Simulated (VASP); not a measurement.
# Rb2Ge in VASP: a series of runs

Rb2Ge is run at these levels: PBE; tasks: single point.

Program: VASP 6.6.1. These are calculated values, not measurements. Logs are shortened: lines on timing, memory, paths and dates and some standing lists are left out, and cuts for length are marked.

### 1 The cell of the first run

The structure is hexagonal, space group P-6m2 (No. 187). The conventional cell has a = 6.142 Å, b = 6.142 Å, c = 3.749 Å, α = 90.00°, β = 90.00°, γ = 120.00°. Rb (site symmetry -6m2) has 3 Ge at 3.55 Å and 8 Rb at 3.75 to 4.01 Å within 4.7 Å. Rb (site symmetry -6m2) has 8 Rb at 3.75 to 4.01 Å and 6 Ge at 4.01 Å within 4.9 Å. Ge (site symmetry -6m2) has 9 Rb at 3.55 to 4.01 Å and 2 Ge at 3.75 Å within 4.7 Å.

The cell was generated, and may not be a known phase.

### 2 Single point, PBE

INCAR reads:

```
SYSTEM = Rb2Ge
  PREC = Accurate
  ENCUT = 500
  EDIFF = 1E-6
  ISMEAR = 0
  SIGMA = 0.2
  LREAL = .FALSE.
  LASPH = .TRUE.
  NELM = 120
  ALGO = Normal
  ISIF = 2
  LWAVE = .FALSE.
  LCHARG = .FALSE.
  GGA = PE
  NBANDS = 23
  GGA_COMPAT = .FALSE.
```

KPOINTS reads:

```
Automatic mesh
0
G
  4 4 6
  0 0 0
```

POSCAR reads:

```
Rb2Ge
1.0
    6.1418482278     -0.0000000028      0.0000000000
   -3.0709241115      5.3189965929      0.0000000000
    0.0000000000      0.0000000000      3.7489531437
Rb Ge
2 1
Direct
    0.6666666667      0.3333333333      0.0000000000
    0.0000000000      0.0000000000      0.5000000000
    0.3333333333      0.6666666667      0.0000000000
```

Potentials or basis: VASP PAW PBE potentials, release 64 (Rb_sv, Ge_d).

Command:

```sh
> cat potpaw_PBE.64/Rb_sv/POTCAR potpaw_PBE.64/Ge_d/POTCAR > POTCAR
> mpirun -np 1 vasp_std > vasp.out
```

OUTCAR:

```text
SYSTEM = Rb2Ge
   PREC = Accurate
   ENCUT = 500
   EDIFF = 1E-6
   ISMEAR = 0
   LREAL = .FALSE.
   LASPH = .TRUE.
   NELM = 120
   ISIF = 2
   GGA = PE

 ion  position               nearest neighbor table
   1  0.667  0.333  0.000-   3 3.55   3 3.55   3 3.55   2 4.01   2 4.01   2 4.01   2 4.01   2 4.01
                             2 4.01
   2  0.000  0.000  0.500-   1 4.01   3 4.01   1 4.01   3 4.01   1 4.01   1 4.01   3 4.01   3 4.01
                             1 4.01   1 4.01   3 4.01   3 4.01
   3  0.333  0.667  0.000-   1 3.55   1 3.55   1 3.55   2 4.01   2 4.01   2 4.01   2 4.01   2 4.01
                             2 4.01

  LATTYP: Found a hexagonal cell.
 ALAT       =     6.1418482278
 C/A-ratio  =     0.6103949503

  Lattice vectors:

 A1 = (   6.1418482278,  -0.0000000028,   0.0000000000)
 A2 = (  -3.0709241115,   5.3189965929,   0.0000000000)
 A3 = (   0.0000000000,   0.0000000000,   3.7489531437)

Analysis of symmetry for initial positions (statically):
=====================================================================
 Subroutine PRICEL returns:
 Original cell was already a primitive cell.

 Routine SETGRP: Setting up the symmetry group for a
 hexagonal supercell.

 Subroutine GETGRP returns: Found 12 space group operations
 (whereof 12 operations were pure point group operations)
 out of a pool of 24 trial point group operations.

The static configuration has the point symmetry D_3h.

Analysis of symmetry for dynamics (positions and initial velocities):
=====================================================================
 Subroutine PRICEL returns:
 Original cell was already a primitive cell.

 Routine SETGRP: Setting up the symmetry group for a
 hexagonal supercell.

 Subroutine GETGRP returns: Found 12 space group operations
 (whereof 12 operations were pure point group operations)
 out of a pool of 24 trial point group operations.

The dynamic configuration has the point symmetry D_3h.

 Subroutine INISYM returns: Found 12 space group operations
 (whereof 12 operations are pure point group operations),
 and found     1 'primitive' translations

----------------------------------------------------------------------------------------

                                     Primitive cell

  volume of cell :     122.4726

[... 77 lines left out ...]
   LSORBIT =      F    spin-orbit coupling
   LASPH  =      T    aspherical Exc in radial PAW
   ENCUT  =  500.0 eV  36.75 Ry    6.06 a.u.  11.20 11.20  6.84*2*pi/ulx,y,z
   NELM   =    120;   NELMIN=  2; NELMDL= -5     # of ELM steps
   EDIFF  = 0.1E-05   stopping-criterion for ELM
   LREAL  =      F    real-space projection
   EDIFFG = 0.1E-04   stopping-criterion for IOM
   NSW    =      0    number of steps for IOM
   IBRION =     -1    ionic relax: 0-MD 1-quasi-New 2-CG
   NFREE  =      0    steps in history (QN), initial steepest desc. (CG)
   ISIF   =      2    stress and relaxation
   ISYM   =      2    0-nonsym 1-usesym 2-fastsym
   POTIM  = 0.5000    time-step for ionic-motion
   TEBEG  =    0.0;   TEEND  =   0.0 temperature during run
   PSTRESS=    0.0 pullay stress
   NELECT =      32.0000    total number of electrons
   NUPDOWN=      -1.0000    fix difference up-down
   EMIN   =  10.00;   EMAX   =-10.00  energy-range for DOS
   EFERMI =   0.00;   METHOD = LEGACY
   ISMEAR =     0;   SIGMA  =   0.20  broadening in eV -4-tet -1-fermi 0-gaus
   EFERMI_NEDOS =   21; number of points for ismear=-14 and -15
   IALGO  =     38    algorithm
   IMIX   =      4    mixing-type and parameters
     AMIX     =   0.40;   BMIX     =  1.00
     AMIX_MAG =   1.60;   BMIX_MAG =  1.00
  volume/ion in A,a.u.               =      40.82       275.50
  Fermi-wavevector in a.u.,A,eV,Ry     =   1.046595  1.977777 14.903286  1.095361
  Thomas-Fermi vector in A             =   2.181440
   LORBIT       =      0    0 simple, 1 ext, 2 COOP (PROOUT), +10 PAW based schemes
   GGA     = PE    functional components
   LHFCALC =     F    Hartree Fock is set to
   AEXX    =    0.0000 exact exchange contribution
   IVDW    =     0    specifies the selected vdW correction
   LEPSILON=     F    determine dielectric tensor
   LRPA    =     F    only Hartree local field effects (RPA)
 non-spin polarized calculation
 Gauss-broadening in eV      SIGMA  =   0.20
  energy-cutoff  :      500.00
  volume of cell :      122.47
 maximum number of plane-waves:      3134
 NGX is ok and might be reduce to    48

 number of electron      31.9999989 magnetization

 Free energy of the ion-electron system (eV)
  ---------------------------------------------------
  ext. energy  EPLUGINS =         0.00000000
  ---------------------------------------------------
  free energy    TOTEN  =        -5.51296842 eV

  energy without entropy =       -5.45578787  energy(sigma->0) =       -5.48437814

 E-fermi :   1.5696     XC(G=0):  -7.7383

 val. band max:        1.5397958250   @ k =   0.5000  -0.0000   0.5000
 cond. band min:       1.6247614684   @ k =   0.2500  -0.0000   0.3333
 fundamental gap:      0.0849656434
 Fermi energy:         1.5695824158

 k-point     1 :       0.0000    0.0000    0.0000
  band No.  band energies     occupation
      1     -26.7242      2.00000
      2     -26.6340      2.00000
      3     -22.3340      2.00000
      4     -22.3155      2.00000
      5     -22.3155      2.00000
      6     -22.2785      2.00000
[... 405 lines left out ...]
     22       5.4656      0.00000
     23       6.4188      0.00000

------------------------ aborting loop because EDIFF is reached ----------------------------------------

  FORCE on cell =-STRESS in cart. coord.  units (eV):
  Direction    XX          YY          ZZ          XY          YZ          ZX
  --------------------------------------------------------------------------------------
  -------------------------------------------------------------------------------------
  Total        0.1149536      0.1149536      0.2207938     -0.0000000      0.0000000      0.0000000
  in kB        1.5038152      1.5038152      2.8884090     -0.0000000      0.0000000      0.0000000
  external PRESSURE =       1.9653465 kB  Pullay stress =       0.0000000 kB

 VOLUME and BASIS-vectors are now :
 -----------------------------------------------------------------------------
  energy-cutoff  :      500.00
  volume of cell :      122.47
      direct lattice vectors                 reciprocal lattice vectors
     6.141848228 -0.000000003  0.000000000     0.162817439  0.094002692  0.000000000
    -3.070924112  5.318996593  0.000000000     0.000000000  0.188005385  0.000000000
     0.000000000  0.000000000  3.748953144     0.000000000  0.000000000  0.266741131

 POSITION                                       TOTAL-FORCE (eV/Angst)
 -----------------------------------------------------------------------------------
      3.07092      1.77300      0.00000         0.000000      0.000000      0.000000
      0.00000      0.00000      1.87448         0.000000     -0.000000      0.000000
      0.00000      3.54600      0.00000        -0.000000     -0.000000      0.000000
 -----------------------------------------------------------------------------------
    total drift:                                0.000000     -0.000000     -0.000000

  FREE ENERGIE OF THE ION-ELECTRON SYSTEM (eV)
  ---------------------------------------------------
  free  energy   TOTEN  =        -5.5129684198 eV

  energy  without entropy=       -5.4557878686  energy(sigma->0) =       -5.48437814
```

stdout:

```text
POSCAR found type information on POSCAR RbGe
 POSCAR found :  2 types and       3 ions
 scaLAPACK will be used
 LDA part: xc-table for (Slater+PW92), standard interpolation
 POSCAR, INCAR and KPOINTS ok, starting setup
 FFT: planning ... GRIDC
 FFT: planning ... GRID_SOFT
 FFT: planning ... GRID
 WAVECAR not read
 entering main loop
```

Wall time 54 s (1 thread of Intel Xeon (Emerald Rapids), shared host); peak memory 0.25 GiB.

What came out:

```yaml
Free_energy: -5.5130 eV
Pressure: 0.2 GPa
Band_gap_on_the_k_mesh: zero (bands 16 and 17 overlap by 0.24 eV)
```

### 3 Single point, PBE

This run uses another cell than the first one, of 72.41 Å³/atom.

INCAR reads:

```
SYSTEM = Rb2Ge
ALGO = Normal ; EDIFF = 1E-6
ENCUT = 500 ; GGA = PE
GGA_COMPAT = .False. ; ISIF = 2
ISMEAR = 0 ; LASPH = .True.
LCHARG = .False. ; LREAL = .False.
LWAVE = .False. ; NBANDS = 23
NELM = 120 ; PREC = Accurate
SIGMA = 0.2
```

KPOINTS reads:

```
k-points
0
Gamma
  5 5 3
  0 0 0
```

POSCAR reads:

```
Rb2Ge
1.0
    5.9990887138      0.0000000000      0.0000000000
   -2.9995443569      5.1953632257      0.0000000000
    0.0000000000      0.0000000000      6.9698234744
Rb Ge
2 1
Direct
    0.6666666667      0.3333333333     -0.0260738300
    0.3333333333      0.6666666667      0.4756922687
    0.3333333333      0.6666666667      0.9776106213
```

Potentials or basis: VASP PAW PBE potentials, release 64 (Rb_sv, Ge_d).

Command:

```sh
> cat potpaw_PBE.64/Rb_sv/POTCAR potpaw_PBE.64/Ge_d/POTCAR > POTCAR
> mpirun -np 1 vasp_std > vasp.out
```

Wall time 72 s (1 thread of Intel Xeon (Emerald Rapids), shared host); peak memory 0.34 GiB.

It converged, with:

```yaml
Free_energy: -5.0263 eV
Pressure: 0.0 GPa
Largest_force: 0.023 eV/Å
Band_gap_on_the_k_mesh: zero (bands 16 and 17 overlap by 0.14 eV)
```

Forces in eV/Å, atoms in the order of the input:
```
Rb   0.000  0.000  0.005
Rb   0.000  0.000  0.018
Ge   0.000  0.000 -0.023
```

Stress tensor (GPa, compression positive):
```
 0.09  0.00  0.00
 0.00  0.09  0.00
 0.00  0.00 -0.24
```

Levels at points of the mesh, in eV from the Fermi level:
| k point | band 13 | band 14 | band 15 | band 16 | band 17 | band 18 |
| --- | --- | --- | --- | --- | --- | --- |
| (0.00, 0.00, 0.00) | -11.74 | -7.30 | -0.12 | 0.06 | 0.09 | 0.09 |

The gap in the log of VASP goes by the Fermi energy; the results here count the filled bands.